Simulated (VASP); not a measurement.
Set up this calculation in VASP 6.6.1, as the native input.

* Task: single point
* Functional: PBE
* Potentials or basis: VASP PAW PBE potentials, release 64 (Pb_d, S)
* Cutoff: 500 eV
* k mesh: 10 × 10 × 10
* Occupations: gaussian, width 0.05 eV
* Spin: no spin polarisation
* Dipole correction: no
* Further INCAR settings: ALGO = Normal; EDIFF = 1e-06; NBANDS = 20

The structure of PbS2 lies in POSCAR:

```
PbS2
1.0
    0.0000000000      3.3910162477      3.3910162477
    3.3910162477      0.0000000000      3.3910162477
    3.3910162477      3.3910162477      0.0000000000
Pb S
1 2
Direct
    0.0000000000      0.0000000000      0.0000000000
    0.2500000000      0.2500000000      0.2500000000
    0.7500000000      0.7500000000      0.7500000000
```

These files were run (other wordings do the same):

INCAR

```
PREC     = Accurate       # precision mode
ENCUT    = 500            # plane-wave cutoff, eV
EDIFF    = 1E-6           # SCF threshold, eV
ISMEAR   = 0              # smearing method
SIGMA    = 0.05           # smearing width, eV
LREAL    = F              # projectors in reciprocal space
LASPH    = T              # aspherical terms in the spheres
NELM     = 120            # most SCF steps
ALGO     = Normal         # electronic algorithm
ISIF     = 2              # what is computed and relaxed
LWAVE    = F              # write WAVECAR
LCHARG   = F              # write CHGCAR
GGA      = PE             # functional
NBANDS   = 20             # bands
GGA_COMPAT= F
```

KPOINTS

```
regular mesh
0
Gamma
  10 10 10
```

Potentials or basis: VASP PAW PBE potentials, release 64 (Pb_d, S).

Launch:

```sh
$ cat potpaw_PBE.64/Pb_d/POTCAR potpaw_PBE.64/S/POTCAR > POTCAR
$ mpirun -np 1 vasp_std > vasp.out
```

Results of the run:

The pressure is 0.0 GPa. The band gap on the k mesh is zero (bands 13 and 14 overlap by 1.26 eV).

Caveat: spin-orbit coupling is left out, which moves the levels of the heavy elements.

Wall time 99 s on 1 thread of Intel Xeon 8259CL, with other jobs on the host, peak memory 0.24 GiB.
